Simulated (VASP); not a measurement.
# TiB2 (AlB2 type) (P6/mmm) in VASP: further runs

TiB2 (AlB2 type) is run at these levels: LDA; tasks: single point.

All numbers are computed with VASP 6.6.1; they aren't measurements. Logs are shortened: lines on timing, memory, paths and dates and some standing lists are left out, and cuts for length are marked.

## 1. The cell of the first run

The structure is hexagonal, space group P6/mmm (No. 191). The conventional cell has a = 2.714 Å, b = 2.714 Å, c = 2.769 Å, α = 90.00°, β = 90.00°, γ = 120.00°. Ti (site symmetry 6/mmm) has 12 B at 2.09 Å and 8 Ti at 2.71 to 2.77 Å within 2.8 Å. Within 2.1 Å of B (site symmetry -6m2) lie 3 B at 1.57 Å and 6 Ti at 2.09 Å.

## 2. Single point, LDA

The input, INCAR:

```
SYSTEM = TiB2
PREC = Accurate ; ENCUT = 520
EDIFF = 1E-6 ; ISMEAR = -1
SIGMA = 0.1 ; LREAL = .False.
LASPH = .True. ; NELM = 80
ALGO = Normal ; ISIF = 2
LWAVE = .False. ; LCHARG = .False.
GGA = CA ; NBANDS = 16
```

The input, KPOINTS:

```
Automatic mesh
0
Gamma
  11 11 9
  0 0 0
```

The input, POSCAR:

```
TiB2
1.0
    2.7138613002      0.0000000000      0.0000000000
   -1.3569306501      2.3502728283      0.0000000000
    0.0000000000      0.0000000000      2.7688793643
Ti B
1 2
Direct
    0.0000000000      0.0000000000      0.0000000000
    0.3333333333      0.6666666667      0.5000000000
    0.6666666667      0.3333333333      0.5000000000
```

Potentials or basis: VASP PAW LDA potentials, release 64 (Ti_sv, B).

The run is started by

```
$ cat potpaw_LDA.64/Ti_sv/POTCAR potpaw_LDA.64/B/POTCAR > POTCAR
$ mpirun -np 1 vasp_std > vasp.out
```

OUTCAR:

```text
SYSTEM = TiB2
   PREC = Accurate
   ENCUT = 520
   EDIFF = 1E-6
   ISMEAR = -1
   LREAL = .False.
   LASPH = .True.
   NELM = 80
   ISIF = 2
   GGA = CA

 ion  position               nearest neighbor table
   1  0.000  0.000  0.000-   2 2.09   3 2.09   2 2.09   3 2.09   2 2.09   2 2.09   3 2.09   3 2.09
                             3 2.09   3 2.09   2 2.09   2 2.09
   2  0.333  0.667  0.500-   3 1.57   3 1.57   3 1.57   1 2.09   1 2.09   1 2.09   1 2.09   1 2.09
                             1 2.09
   3  0.667  0.333  0.500-   2 1.57   2 1.57   2 1.57   1 2.09   1 2.09   1 2.09   1 2.09   1 2.09
                             1 2.09

  LATTYP: Found a hexagonal cell.
 ALAT       =     2.7138613002
 C/A-ratio  =     1.0202729830

  Lattice vectors:

 A1 = (   2.7138613002,   0.0000000000,   0.0000000000)
 A2 = (  -1.3569306501,   2.3502728283,   0.0000000000)
 A3 = (   0.0000000000,   0.0000000000,   2.7688793643)

Analysis of symmetry for initial positions (statically):
=====================================================================
 Subroutine PRICEL returns:
 Original cell was already a primitive cell.

 Routine SETGRP: Setting up the symmetry group for a
 hexagonal supercell.

 Subroutine GETGRP returns: Found 24 space group operations
 (whereof 24 operations were pure point group operations)
 out of a pool of 24 trial point group operations.

The static configuration has the point symmetry D_6h.

Analysis of symmetry for dynamics (positions and initial velocities):
=====================================================================
 Subroutine PRICEL returns:
 Original cell was already a primitive cell.

 Routine SETGRP: Setting up the symmetry group for a
 hexagonal supercell.

 Subroutine GETGRP returns: Found 24 space group operations
 (whereof 24 operations were pure point group operations)
 out of a pool of 24 trial point group operations.

The dynamic configuration has the point symmetry D_6h.

 Subroutine INISYM returns: Found 24 space group operations
 (whereof 24 operations are pure point group operations),
 and found     1 'primitive' translations

----------------------------------------------------------------------------------------

                                     Primitive cell

  volume of cell :      17.6608

  direct lattice vectors                    reciprocal lattice vectors
     2.713861300  0.000000000  0.000000000     0.368478669  0.212741259  0.000000000
    -1.356930650  2.350272828  0.000000000     0.000000000  0.425482518  0.000000000
     0.000000000  0.000000000  2.768879364     0.000000000  0.000000000  0.361156941

  length of vectors
     2.713861300  2.713861300  2.768879364     0.425482518  0.425482518  0.361156941

  position of ions in fractional coordinates (direct lattice)
     0.000000000  0.000000000  0.000000000
     0.333333333  0.666666667  0.500000000
     0.666666667  0.333333333  0.500000000

  ion indices of the primitive-cell ions
   primitive index   ion index
                 1           1
                 2           2
                 3           3

----------------------------------------------------------------------------------------

 KPOINTS: Automatic mesh

Automatic generation of k-mesh.
 Grid dimensions read from file:
 generate k-points for:   11   11    9

 Generating k-lattice:

  Cartesian coordinates                     Fractional coordinates (reciprocal lattice)
     0.033498061  0.019340114  0.000000000     0.090909091 -0.000000000  0.000000000
     0.000000000  0.038680229  0.000000000     0.000000000  0.090909091  0.000000000
     0.000000000  0.000000000  0.040128549     0.000000000  0.000000000  0.111111111

  Length of vectors
     0.038680229  0.038680229  0.040128549

  Shift w.r.t. Gamma in fractional coordinates (k-lattice)
     0.000000000  0.000000000  0.000000000

 Subroutine IBZKPT returns following result:
 ===========================================

 Found     80 irreducible k-points:

 Following reciprocal coordinates:
            Coordinates               Weight
  0.000000  0.000000  0.000000      1.000000
  0.090909  0.000000  0.000000      6.000000
  0.181818  0.000000  0.000000      6.000000
  0.272727  0.000000  0.000000      6.000000
  0.363636  0.000000  0.000000      6.000000
  0.454545  0.000000  0.000000      6.000000
[... 16 lines left out ...]
  0.090909  0.090909  0.111111     12.000000
  0.181818  0.090909  0.111111     24.000000
 [... further k-points ...]
   k-points           NKPTS =     80   k-points in BZ     NKDIM =     80   number of bands    NBANDS=     16
   number of dos      NEDOS =    301   number of ions     NIONS =      3
   total plane-waves  NPLWV =   9600
   dimension x,y,z NGX =    20 NGY =   20 NGZ =   24
   dimension x,y,z NGXF=    40 NGYF=   40 NGZF=   48
   ions per type =               1   2
   NGX,Y,Z   is equivalent  to a cutoff of  12.25, 12.25, 14.41 a.u.
   NGXF,Y,Z  is equivalent  to a cutoff of  24.50, 24.50, 28.82 a.u.
 SYSTEM =  TiB2
   PREC   = accura    normal or accurate (medium, high low for compatibility)
   ISTART =      0    job   : 0-new  1-cont  2-samecut
   ICHARG =      2    charge: 1-file 2-atom 10-const
   ISPIN  =      1    spin polarized calculation?
   LNONCOLLINEAR =      F non collinear calculations
   LSORBIT =      F    spin-orbit coupling
   LASPH  =      T    aspherical Exc in radial PAW
   ENCUT  =  520.0 eV  38.22 Ry    6.18 a.u.   5.05  5.05  5.15*2*pi/ulx,y,z
   NELM   =     80;   NELMIN=  2; NELMDL= -5     # of ELM steps
   EDIFF  = 0.1E-05   stopping-criterion for ELM
   LREAL  =      F    real-space projection
   EDIFFG = 0.1E-04   stopping-criterion for IOM
   NSW    =      0    number of steps for IOM
   IBRION =     -1    ionic relax: 0-MD 1-quasi-New 2-CG
   NFREE  =      0    steps in history (QN), initial steepest desc. (CG)
   ISIF   =      2    stress and relaxation
   ISYM   =      2    0-nonsym 1-usesym 2-fastsym
   POTIM  = 0.5000    time-step for ionic-motion
   TEBEG  =    0.0;   TEEND  =   0.0 temperature during run
   PSTRESS=    0.0 pullay stress
   NELECT =      18.0000    total number of electrons
   NUPDOWN=      -1.0000    fix difference up-down
   EMIN   =  10.00;   EMAX   =-10.00  energy-range for DOS
   EFERMI =   0.00;   METHOD = LEGACY
   ISMEAR =    -1;   SIGMA  =   0.10  broadening in eV -4-tet -1-fermi 0-gaus
   EFERMI_NEDOS =   21; number of points for ismear=-14 and -15
   IALGO  =     38    algorithm
   IMIX   =      4    mixing-type and parameters
     AMIX     =   0.40;   BMIX     =  1.00
     AMIX_MAG =   1.60;   BMIX_MAG =  1.00
  volume/ion in A,a.u.               =       5.89        39.73
  Fermi-wavevector in a.u.,A,eV,Ry     =   1.647514  3.113349 36.930309  2.714301
  Thomas-Fermi vector in A             =   2.736960
   LORBIT       =      0    0 simple, 1 ext, 2 COOP (PROOUT), +10 PAW based schemes
   GGA     = CA    functional components
   LHFCALC =     F    Hartree Fock is set to
   AEXX    =    0.0000 exact exchange contribution
   IVDW    =     0    specifies the selected vdW correction
   LEPSILON=     F    determine dielectric tensor
   LRPA    =     F    only Hartree local field effects (RPA)
 non-spin polarized calculation
  energy-cutoff  :      520.00
  volume of cell :       17.66
 maximum number of plane-waves:       484
   NGX = 11   NGY = 11   NGZ = 11

 number of electron      17.9999997 magnetization

 Free energy of the ion-electron system (eV)
  ---------------------------------------------------
  ext. energy  EPLUGINS =         0.00000000
  ---------------------------------------------------
  free energy    TOTEN  =       -24.07897631 eV

  energy without entropy =      -24.07019234  energy(sigma->0) =      -24.07458432

 E-fermi :  14.4835     XC(G=0): -14.8546

 val. band max:       14.4500519984   @ k =   0.0909   0.0000   0.4444
 cond. band min:      14.5429913469   @ k =   0.0000   0.0000   0.3333
 fundamental gap:      0.0929393485
 Fermi energy:        14.4834752336

 k-point     1 :       0.0000    0.0000    0.0000
  band No.  band energies     occupation
      1     -40.7820      2.00000
      2     -17.4855      2.00000
      3     -16.8953      2.00000
      4     -16.8953      2.00000
      5      -0.3676      2.00000
      6      10.6695      2.00000
[... 8 lines left out ...]
     15      22.0449      0.00000
     16      24.2085      0.00000

 k-point     2 :       0.0909    0.0000    0.0000
  band No.  band energies     occupation
      1     -40.7637      2.00000
      2     -17.4657      2.00000
      3     -17.0110      2.00000
      4     -16.9204      2.00000
      5      -0.1535      2.00000
      6      10.2560      2.00000
[... 8 lines left out ...]
     15      23.5441      0.00000
     16      24.8486      0.00000

 k-point     3 :       0.1818    0.0000    0.0000
  band No.  band energies     occupation
      1     -40.7141      2.00000
      2     -17.4122      2.00000
      3     -17.3129      2.00000
      4     -16.9871      2.00000
      5       0.4475      2.00000
      6       9.2344      2.00000
[... 8 lines left out ...]
     15      25.3368      0.00000
     16      25.9697      0.00000

 k-point     4 :       0.2727    0.0000    0.0000
  band No.  band energies     occupation
      1     -40.6484      2.00000
      2     -17.6924      2.00000
      3     -17.3415      2.00000
      4     -17.0733      2.00000
      5       1.3343      2.00000
      6       7.9796      2.00000
[... 8 lines left out ...]
     15      26.2568      0.00000
     16      28.1194      0.00000
[... 324 lines left out ...]
 k-point    22 :       0.4545    0.0000    0.1111
  band No.  band energies     occupation
      1     -40.5381      2.00000
      2     -18.2000      2.00000
      3     -17.3454      2.00000
      4     -17.1817      2.00000
      5       3.5801      2.00000
      6       5.3853      2.00000
[... 8 lines left out ...]
     15      27.3604      0.00000
     16      28.1355      0.00000

 k-point    23 :       0.0909    0.0909    0.1111
  band No.  band energies     occupation
      1     -40.7170      2.00000
      2     -17.5509      2.00000
      3     -17.1976      2.00000
      4     -16.9617      2.00000
      5       0.5311      2.00000
      6       9.7080      2.00000
[... 8 lines left out ...]
     15      24.8331      0.00000
     16      25.5099      0.00000

 k-point    24 :       0.1818    0.0909    0.1111
  band No.  band energies     occupation
      1     -40.6595      2.00000
      2     -17.5311      2.00000
      3     -17.4715      2.00000
      4     -17.0550      2.00000
      5       1.2470      2.00000
      6       8.5806      2.00000
[... 8 lines left out ...]
     15      26.3009      0.00000
     16      27.2006      0.00000

 [... further k-points ...]

------------------------ aborting loop because EDIFF is reached ----------------------------------------

  FORCE on cell =-STRESS in cart. coord.  units (eV):
  Direction    XX          YY          ZZ          XY          YZ          ZX
  --------------------------------------------------------------------------------------
  -------------------------------------------------------------------------------------
  Total       18.9361714     18.9361714     18.9038538      0.0000000      0.0000000      0.0000000
  in kB     1717.8798945   1717.8798945   1714.9480534      0.0000000      0.0000000      0.0000000
  external PRESSURE =    1716.9026141 kB  Pullay stress =       0.0000000 kB

 VOLUME and BASIS-vectors are now :
 -----------------------------------------------------------------------------
  energy-cutoff  :      520.00
  volume of cell :       17.66
      direct lattice vectors                 reciprocal lattice vectors
     2.713861300  0.000000000  0.000000000     0.368478669  0.212741259  0.000000000
    -1.356930650  2.350272828  0.000000000     0.000000000  0.425482518  0.000000000
     0.000000000  0.000000000  2.768879364     0.000000000  0.000000000  0.361156941

 POSITION                                       TOTAL-FORCE (eV/Angst)
 -----------------------------------------------------------------------------------
      0.00000      0.00000      0.00000        -0.000000      0.000000      0.000000
     -0.00000      1.56685      1.38444         0.000000      0.000000      0.000000
      1.35693      0.78342      1.38444        -0.000000     -0.000000      0.000000
 -----------------------------------------------------------------------------------
    total drift:                               -0.000000      0.000000      0.000000

  FREE ENERGIE OF THE ION-ELECTRON SYSTEM (eV)
  ---------------------------------------------------
  free  energy   TOTEN  =       -24.0789763089 eV

  energy  without entropy=      -24.0701923354  energy(sigma->0) =      -24.07458432
```

Run time: 15 s. Hardware: 1 thread of Intel Xeon Platinum 8488C (Sapphire Rapids), shared host; peak memory 0.13 GiB.

Results:

| Property | Result |
| --- | --- |
| Free energy | -24.0790 eV |
| Pressure | 171.7 GPa |
| Band gap on the k mesh | zero (band 9 reaches 15.39 eV, above the bottom of band 10 at 13.98 eV) |

Stress tensor (GPa, compression positive):
```
171.79   0.00   0.00
  0.00 171.79   0.00
  0.00   0.00 171.49
```

## 3. Single point, LDA (volume scaled by 0.72)

The input, INCAR:

```
PREC = Accurate
ENCUT = 520
EDIFF = 1E-6
ISMEAR = -1
SIGMA = 0.1
LREAL = F
LASPH = T
NELM = 80
ALGO = Normal
ISIF = 2
LWAVE = F
LCHARG = T
GGA = CA
LELF = T
LVHAR = T
NBANDS = 16
```

The input, KPOINTS:

```
regular mesh
0
Gamma
  11 11 9
```

POSCAR is that of step 2.

Potentials or basis: VASP PAW LDA potentials, release 64 (Ti_sv, B).

The run is started by

```
$ cat potpaw_LDA.64/Ti_sv/POTCAR potpaw_LDA.64/B/POTCAR > POTCAR
$ mpirun -np 1 vasp_std > vasp.out
```

OUTCAR:

```text
PREC = Accurate
   ENCUT = 520
   EDIFF = 1E-6
   ISMEAR = -1
   LREAL = F
   LASPH = T
   NELM = 80
   ISIF = 2
   GGA = CA

 ion  position               nearest neighbor table
   1  0.000  0.000  0.000-   2 2.09   3 2.09   2 2.09   3 2.09   2 2.09   2 2.09   3 2.09   3 2.09
                             3 2.09   3 2.09   2 2.09   2 2.09
   2  0.333  0.667  0.500-   3 1.57   3 1.57   3 1.57   1 2.09   1 2.09   1 2.09   1 2.09   1 2.09
                             1 2.09
   3  0.667  0.333  0.500-   2 1.57   2 1.57   2 1.57   1 2.09   1 2.09   1 2.09   1 2.09   1 2.09
                             1 2.09
[... 654 lines left out ...]
  Direction    XX          YY          ZZ          XY          YZ          ZX
  --------------------------------------------------------------------------------------
  -------------------------------------------------------------------------------------
  Total       18.9361714     18.9361714     18.9038538      0.0000000      0.0000000      0.0000000
  in kB     1717.8798945   1717.8798945   1714.9480534      0.0000000      0.0000000      0.0000000
  external PRESSURE =    1716.9026141 kB  Pullay stress =       0.0000000 kB

 VOLUME and BASIS-vectors are now :
 -----------------------------------------------------------------------------
  energy-cutoff  :      520.00
  volume of cell :       17.66
      direct lattice vectors                 reciprocal lattice vectors
     2.713861300  0.000000000  0.000000000     0.368478669  0.212741259  0.000000000
    -1.356930650  2.350272828  0.000000000     0.000000000  0.425482518  0.000000000
     0.000000000  0.000000000  2.768879364     0.000000000  0.000000000  0.361156941

 POSITION                                       TOTAL-FORCE (eV/Angst)
 -----------------------------------------------------------------------------------
      0.00000      0.00000      0.00000        -0.000000      0.000000      0.000000
     -0.00000      1.56685      1.38444         0.000000      0.000000      0.000000
      1.35693      0.78342      1.38444        -0.000000     -0.000000      0.000000
 -----------------------------------------------------------------------------------
    total drift:                               -0.000000      0.000000      0.000000

  FREE ENERGIE OF THE ION-ELECTRON SYSTEM (eV)
  ---------------------------------------------------
  free  energy   TOTEN  =       -24.0789763089 eV

  energy  without entropy=      -24.0701923354  energy(sigma->0) =      -24.07458432
```

OSZICAR:

```text
N       E                     dE             d eps       ncg     rms          rms(c)
DAV:   1     0.122801906467E+03    0.12280E+03   -0.91343E+03  2576   0.137E+03
DAV:   2    -0.234609615710E+02   -0.14626E+03   -0.14087E+03  2680   0.361E+02
DAV:   3    -0.296404229400E+02   -0.61795E+01   -0.61358E+01  3384   0.733E+01
DAV:   4    -0.297822937453E+02   -0.14187E+00   -0.14179E+00  3272   0.967E+00
DAV:   5    -0.297861820434E+02   -0.38883E-02   -0.38882E-02  3400   0.127E+00    0.299E+01
DAV:   6    -0.240189519459E+02    0.57672E+01   -0.15535E+01  3944   0.580E+01    0.873E+00
DAV:   7    -0.240335127623E+02   -0.14561E-01   -0.93565E-01  2824   0.917E+00    0.641E+00
DAV:   8    -0.240768643355E+02   -0.43352E-01   -0.23642E-01  4080   0.543E+00    0.120E+00
DAV:   9    -0.240799332743E+02   -0.30689E-02   -0.83763E-03  2888   0.937E-01    0.188E-01
DAV:  10    -0.240790132801E+02    0.91999E-03   -0.19709E-03  3304   0.452E-01    0.105E-01
DAV:  11    -0.240789795962E+02    0.33684E-04   -0.30302E-04  2776   0.182E-01    0.118E-01
DAV:  12    -0.240789762156E+02    0.33806E-05   -0.68583E-05  2976   0.797E-02    0.127E-02
DAV:  13    -0.240789763089E+02   -0.93388E-07   -0.89473E-06  3168   0.368E-02
   1 F= -.24078976E+02 E0= -.24074584E+02  d E =-.878397E-02
```

It took 14 s on 1 thread of Intel Xeon Platinum 8488C (Sapphire Rapids), shared host; peak memory 0.13 GiB.

Results:

```yaml
Free_energy: -24.0790 eV
Pressure: 171.7 GPa
Band_gap_on_the_k_mesh: zero (band 9 reaches 15.39 eV, above the bottom of band 10 at 13.98 eV)
```

Levels at points of the mesh, in eV from the Fermi level:
```tsv
k point	band 5	band 6	band 7	band 8	band 9	band 10	band 11	band 12	band 13	band 14
(0.00, 0.00, 0.00)	-14.85	-3.81	-3.81	-3.05	-1.35	3.31	3.31	6.22	6.22	7.56
```

Caveat: the cell differs from its parent crystal (volume scaled by 0.72).

## 4. Single point, LDA

This run uses another cell than the first one, of 6.54 Å³/atom, 1.111 times its volume.

The input, INCAR:

```
SYSTEM = TiB2
PREC = Accurate
ENCUT = 520
EDIFF = 1E-7
ISMEAR = -1
SIGMA = 0.1
LREAL = .FALSE.
LASPH = .TRUE.
NELM = 80
ALGO = Normal
ISIF = 2
LWAVE = .FALSE.
LCHARG = .FALSE.
NBANDS = 16
```

The input, KPOINTS:

```
Automatic mesh
0
G
  11 11 9
  0 0 0
```

The input, POSCAR:

```
TiB2
1.0
    2.8016730247      0.0000000000      0.0000000000
   -1.4008365123      2.4263200125      0.0000000000
    0.0000000000      0.0000000000      2.8867018061
Ti B
1 2
Direct
    0.0000000000      0.0000000000      0.0000000000
    0.3333333333      0.6666666667      0.5000000000
    0.6666666667      0.3333333333      0.5000000000
```

The run is started by

```
$ cat potpaw_LDA.64/Ti_sv/POTCAR potpaw_LDA.64/B/POTCAR > POTCAR
$ mpirun -np 1 vasp_std > vasp.out
```

Wall time 15 s (1 thread of Intel Xeon Platinum 8488C (Sapphire Rapids), shared host); peak memory 0.14 GiB.

The run converged. Its results:

- Free energy: -25.6867 eV
- Pressure: 95.8 GPa
- Band gap on the k mesh: zero (band 9 reaches 13.76 eV, above the bottom of band 10 at 12.71 eV)

Stress tensor (GPa, compression positive):
```
95.93  0.00  0.00
 0.00 95.93  0.00
 0.00  0.00 95.65
```

Levels at points of the mesh, in eV from the Fermi level:
```
           k point  band 6  band 7  band 8  band 9  band 10  band 11  band 12  band 13
(0.00, 0.00, 0.00)   -3.43   -3.43   -2.72   -1.68     2.86     2.86     5.41     5.41
```
